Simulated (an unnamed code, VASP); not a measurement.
BN: VASP beside the unnamed code

```
B N
1.0
     2.54395    0.02544    0.00000
    -1.24994    2.19041    0.00000
     0.00000    0.00000    4.20782
B N
2 2
Direct
  0.33376 0.66672 0.00021
  0.66624 0.33328 0.50021
  0.33191 0.66676 0.37479
  0.66809 0.33324 0.87479
```

Change from the starting cell: shear_xy strain +2.0%.

Alike in both runs: task single point; functional HSE06; k mesh 9 × 9 × 4; no spin polarisation.

```csv
,VASP,unnamed code
version,VASP 6.6.1,unnamed code
potentials or method,"VASP PAW PBE potentials, release 64 (B, N)","plane waves, PAW"
plane-wave cutoff (eV),520,420
occupations,"gaussian, width 0.01 eV",fixed
valence electrons in the cell,16,16
```

|  | VASP | unnamed code | unnamed code less VASP |
| --- | --- | --- | --- |
| gap on the k mesh at the Fermi level (eV) | 6.44 | 6.46 | +0.019 |
| pressure (GPa) | -3.8 | -4.3 | -0.50 |
| traceless stress, the component that is largest in VASP (GPa) | -8.47 | -8.43 | +0.043 |
| rms of the force components (eV/Å) | 0.008 | 0.008 | -0.0001 |

Atom by atom the forces differ by 0.002 eV/Å (rms over components). The unnamed code's warnings: stress exchange threshold loose, stress scf threshold loose.
